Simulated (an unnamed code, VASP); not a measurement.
**ReP in VASP and in the unnamed code**

The input POSCAR:

```
ReP
1.0
    0.0366877647      2.4458509780      2.4458509780
    2.4825387427      0.0000000000      2.4825387427
    2.4458509780      2.4458509780      0.0366877647
Re P
1 1
Direct
    0.5000000000      0.5000000000      0.5000000000
    0.0000000000      0.0000000000      0.0000000000
```

INCAR.step1

```
ALGO = Normal
EDIFF = 1E-4
ENCUT = 520
GGA = PE
ISMEAR = 0
LASPH = T
LCHARG = F
LREAL = F
LWAVE = T
NBANDS = 13
NELM = 80
PREC = Accurate
SIGMA = 0.05
```

File INCAR.step2:

```
ALGO = Normal
EDIFF = 1E-6
ENCUT = 520
ISIF = 2
ISMEAR = 0
ISTART = 1
LASPH = T
LCHARG = F
LMIXTAU = T
LREAL = F
LWAVE = F
METAGGA = R2SCAN
NBANDS = 13
NELM = 80
PREC = Accurate
SIGMA = 0.05
```

The input KPOINTS:

```
k-points
0
Gamma
  12 12 12
```

Input for the unnamed code:

```yaml
crystal:
  lattice:
    - [0.0366877647, 2.445850978, 2.445850978]
    - [2.4825387427, 0.0, 2.4825387427]
    - [2.445850978, 2.445850978, 0.0366877647]
  atoms:
    - { symbol: Re, position: [0.5, 0.5, 0.5] }
    - { symbol: P, position: [0.0, 0.0, 0.0] }
basis:
  ecutwfc: 500
  ecutrho_ratio: 4
kpoints:
  mp_grid: { grid: [12, 12, 12] }
hamiltonian:
  xc: r2scan
scf:
  occupations: { method: gaussian, width: 0.05 }
output:
  forces: true
  stress: true
  eigenvalues: true
```

Change from the starting cell: strain e5 = +0.03, atoms carried along.

Alike in both runs: task single point; functional r2SCAN; k mesh 12 × 12 × 12; occupations gaussian, width 0.05 eV; no spin polarisation.

|  | VASP | unnamed code |
| --- | --- | --- |
| version | VASP 6.6.1 | unnamed code |
| potentials or method | VASP PAW PBE potentials, release 64 (Re, P) | scalar-relativistic, plane waves, PAW |
| plane-wave cutoff (eV) | 520 | 500 |
| valence electrons in the cell | 12 | 20 |

The unnamed code gave:

| Quantity | Value |
| --- | --- |
| gap on the k mesh at the Fermi level (eV) | none |
| pressure (GPa) | 0.0 |
| traceless stress, the component that is largest in VASP (GPa) | 3.54 |

**Question.** What did VASP give for the same quantities?

**Answer.** gap on the k mesh at the Fermi level (eV): none; pressure (GPa): 1.0; traceless stress, the component that is largest in VASP (GPa): 3.55.

VASP's potentials were made for PBE, not for r2SCAN. A gap of «none» marks a metal or a gap that the smearing closes. With one functional, cell and mesh, what is left measures potentials, basis and numerics. VASP's potentials hold 12 valence electrons a cell and the unnamed code's 20, so a difference there can come from the potentials and not from the codes.

Spin-orbit coupling is off throughout.

Cost of the runs:

- unnamed code: 7.9 s of wall time on 2 threads of an Arm Neoverse V1, started by `dft run input.yaml --threads 2 --pin off --max-ram 2662MiB --backend cpu --events-out ev --progress --plain --runs-dir out`.

Each run was timed once on a host shared with other jobs, which can slow it. A run may also have computed things that aren't shown. The unnamed code was a development build.
